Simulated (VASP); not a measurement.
Wanted: the native input for a VASP 6.6.1 run.

```yaml
Task: single point
Functional: r2SCAN
Potentials_or_basis: VASP PAW PBE potentials, release 64 (Zn, S)
Cutoff: 550 eV
k_mesh: 6 × 6 × 6
Occupations: gaussian, width 0.02 eV
Spin: no spin polarisation
Dipole_correction: no
Further_INCAR_settings: ALGO = Normal; EDIFF = 1e-06; NBANDS = 16
```

ZnS:

```xyz
2
Lattice="0.0000 2.6684 2.6684 2.6684 0.0000 2.6684 2.6684 2.6684 0.0000" Properties=species:S:1:pos:R:3 pbc="T T T"
Zn    0.0000    0.0000    0.0000
S     1.3342    1.3342    1.3342
```

This cell differs from its parent crystal: strained cell.

One way to write it, as run:

POSCAR

```
ZnS
1.0
    0.0000000000      2.6684101346      2.6684101346
    2.6684101346      0.0000000000      2.6684101346
    2.6684101346      2.6684101346      0.0000000000
Zn S
1 1
Direct
    0.0000000000      0.0000000000      0.0000000000
    0.2500000000      0.2500000000      0.2500000000
```

INCAR.step1

```
SYSTEM = ZnS
ALGO = Normal ; EDIFF = 1E-5
ENCUT = 550 ; GGA = PE
GGA_COMPAT = .False. ; ISMEAR = 0
LASPH = .True. ; LCHARG = .False.
LREAL = .False. ; LWAVE = .True.
NBANDS = 16 ; NELM = 120
PREC = Accurate ; SIGMA = 0.02
```

INCAR.step2

```
SYSTEM = ZnS
ALGO = Normal ; EDIFF = 1E-6
ENCUT = 550 ; GGA_COMPAT = .False.
ISIF = 2 ; ISMEAR = 0
ISTART = 1 ; LASPH = .True.
LCHARG = .True. ; LELF = .True.
LMIXTAU = .True. ; LREAL = .False.
LVHAR = .True. ; LWAVE = .False.
METAGGA = R2SCAN ; NBANDS = 16
NELM = 120 ; PREC = Accurate
SIGMA = 0.02
```

KPOINTS

```
k-points
0
Gamma
  6 6 6
  0 0 0
```

Potentials or basis: VASP PAW PBE potentials, release 64 (Zn, S).

Command:

```console
$ cat potpaw_PBE.64/Zn/POTCAR potpaw_PBE.64/S/POTCAR > POTCAR
$ cp INCAR.step1 INCAR
$ mpirun -np 1 vasp_std > vasp.out
$ cp INCAR.step2 INCAR
$ mpirun -np 1 vasp_std > vasp.out
```

Results of the run:

```
Pressure               : 2.4 GPa
Band gap on the k mesh : 2.85 eV
```

Caveat: the cell differs from its parent crystal (strained cell); the PAW data sets were made with another functional, which shifts forces and pressure a little.

It took 68 s on 1 thread of Intel(R) Xeon(R) Processor (Emerald Rapids), with other jobs on the host, peak memory 0.17 GiB.
